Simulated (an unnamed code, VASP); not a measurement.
**One calculation of AlNi, two programs**

```
Al Ni
1.0
     1.97454   -1.97451    0.00000
     1.97454    1.97451    0.00000
     0.00000    0.00000    3.13250
Al Ni
1 1
Cartesian
  0.0000 0.0000 0.0000
  1.9745 0.0000 1.5662
```

Alike in both runs: task single point; functional PBE; k mesh 16 × 16 × 16; occupations gaussian, width 0.15 eV; no spin polarisation.

|  | VASP | unnamed code |
| --- | --- | --- |
| version | VASP 6.6.1 | unnamed code |
| potentials or method | VASP PAW PBE potentials, release 64 (Al, Ni) | scalar-relativistic, plane waves, PAW |
| plane-wave cutoff (eV) | 520 | 520 |
| valence electrons in the cell | 13 | 21 |

|  | VASP | unnamed code | unnamed code less VASP |
| --- | --- | --- | --- |
| gap on the k mesh at the Fermi level (eV) | none | none | - |
| pressure (GPa) | -0.8 | -0.9 | -0.10 |
| traceless stress, the component that is largest in VASP (GPa) | -3.64 | -3.52 | +0.112 |

A gap of «none» marks a metal or a gap that the smearing closes. VASP's potentials hold 13 valence electrons a cell and the unnamed code's 21, so a difference there can come from the potentials and not from the codes. The unnamed code's warnings: near symmetry operations not taken.

Time and hardware:

- unnamed code: 15 s of wall time on 2 threads of an Arm Neoverse N1, started by `dft run input.yaml --threads 2 --pin off --max-ram 4096MiB --backend cpu --events-out ev --progress --plain --runs-dir out`.

Each time is that of a single run on a shared host, so it is rough. A run may also have computed things that aren't shown. The unnamed code was a development build.
